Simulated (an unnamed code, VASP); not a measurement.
# HC12: VASP beside the unnamed code

```
C H
1.0
     4.88927    0.00000    0.00000
    -2.44463    6.77393    0.00000
     0.00000    0.00000   22.76841
C H
24 2
Direct
  0.40208 0.30416 0.17568
  0.40208 0.80416 0.17568
  0.90208 0.30416 0.17568
  0.90208 0.80416 0.17568
  0.16304 0.32608 0.20598
  0.16304 0.82608 0.20598
  0.66304 0.32608 0.20598
  0.66304 0.82608 0.20598
  0.18464 0.36928 0.26663
  0.18464 0.86928 0.26663
  0.68464 0.36928 0.26663
  0.68464 0.86928 0.26663
  0.44616 0.39233 0.29605
  0.44616 0.89233 0.29605
  0.94616 0.39233 0.29605
  0.94616 0.89233 0.29605
  0.47156 0.44313 0.35911
  0.47156 0.94313 0.35911
  0.97156 0.44313 0.35911
  0.97156 0.94313 0.35911
  0.23270 0.46540 0.38511
  0.23270 0.96540 0.38511
  0.73270 0.46540 0.38511
  0.73270 0.96540 0.38511
  0.23270 0.92028 0.41893
  0.23270 0.01053 0.41893
```

Alike in both runs: task single point; functional LDA; k mesh 6 × 4 × 1; occupations gaussian, width 0.05 eV; no spin polarisation.

```csv
,VASP,unnamed code
version,VASP 6.6.1,unnamed code
potentials or method,"VASP PAW LDA potentials, release 64 (C, H), cutoff 520 eV","scalar-relativistic, plane waves, PAW"
valence electrons in the cell,98,98
```

```tsv
	VASP	unnamed code	unnamed code less VASP
gap on the k mesh at the Fermi level (eV)	none	none	-
rms of the force components (eV/Å)	5.290	5.212	-0.0781
```

LDA's correlation is that of Perdew and Zunger in VASP and of Perdew and Wang (1992) in the unnamed code. Atom by atom the forces differ by 0.085 eV/Å (rms over components). A gap of «none» marks a metal or a gap that the smearing closes.

Run times:

|  | VASP | unnamed code |
| --- | --- | --- |
| wall time | not given | 90 s |
| run on | 1 core | 2 threads |
| processor | Intel Xeon 6975P-C (Granite Rapids) | Arm Neoverse N1 |
| launch command | `mpirun -np 1 vasp_std > vasp.out` | `dft run input.yaml --threads 2 --pin off --max-ram 6144MiB --backend cpu --events-out ev --progress --plain --runs-dir out` |

Each time is that of a single run on a shared host, so it is rough. A run may also have computed things that aren't shown. The unnamed code was a development build. These times show the scale of the cost.
